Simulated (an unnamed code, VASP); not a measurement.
## In in VASP and in the unnamed code

```
In
1.0
    -1.70937    1.74386    2.70764
     1.74386   -1.70937    2.70764
     1.71182    1.71182   -2.68498
In
1
Direct
  0.00000 0.00000 0.00000
```

Alike in both runs: task single point; functional BLYP; k mesh 18 × 18 × 21; occupations fermi-dirac, width 0.1 eV; no spin polarisation.

|  | VASP | unnamed code |
| --- | --- | --- |
| version | VASP 6.6.1 | unnamed code |
| potentials or method | VASP PAW PBE potentials, release 64 (In_d) | plane waves (420 eV) with PAW, scalar-relativistic |
| plane-wave cutoff (eV) | 520 | 420 |
| valence electrons in the cell | 13 | 13 |

```tsv
	VASP	unnamed code	unnamed code less VASP
pressure (GPa)	-0.8	-0.8	+0.05
```

VASP's potentials were made for PBE, not for BLYP.
